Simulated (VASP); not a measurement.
**ZnSe7: single point with PBE**

The system is ZnSe7.

```
Zn Se
1.0
     3.86683    0.00000    0.00000
    -1.93342    3.34877    0.00000
     0.00000    0.00000   15.87686
Zn Se
1 7
Direct
  0.00000 0.00000 0.14257
  0.00000 0.00000 0.97448
  0.33333 0.66667 0.19324
  0.33333 0.66667 0.87725
  0.00000 0.00000 0.49620
  0.33333 0.66667 0.59299
  0.66667 0.33333 0.40080
  0.66667 0.33333 0.78147
```

* Program: VASP 6.6.1
* Task: single point
* Functional: PBE
* Potentials or basis: VASP PAW PBE potentials, release 64 (Zn, Se)
* Cutoff: 400 eV
* k mesh: 12 × 12 × 2
* Occupations: gaussian, width 0.1 eV
* Spin: no spin polarisation
* Dipole correction: no
* k mesh for the DOS: 18 × 18 × 3
* Occupations for the DOS: tetrahedron
* Further INCAR settings: ALGO = Normal; EDIFF = 1e-06; NBANDS = 37

| Property | Result |
| --- | --- |
| Valence electrons inside the program's atomic spheres | Zn 10.81; Se 3.73, 3.88, 3.58, 3.57, 3.71, 3.70, 3.69 |

Levels at points of the mesh, in eV from the Fermi level:
```tsv
k point	band 24	band 25	band 26	band 27	band 28	band 29	band 30	band 31
(0.00, 0.00, 0.00)	-1.10	-0.91	-0.57	0.05	0.05	0.43	0.53	0.53
(0.50, 0.00, 0.00)	-1.43	-1.25	-1.18	-1.06	0.43	1.25	1.47	1.85
```

It took 9.9 min on 1 thread of Oxide Virtual Turin-like Processor (shared host), peak memory 0.52 GiB.
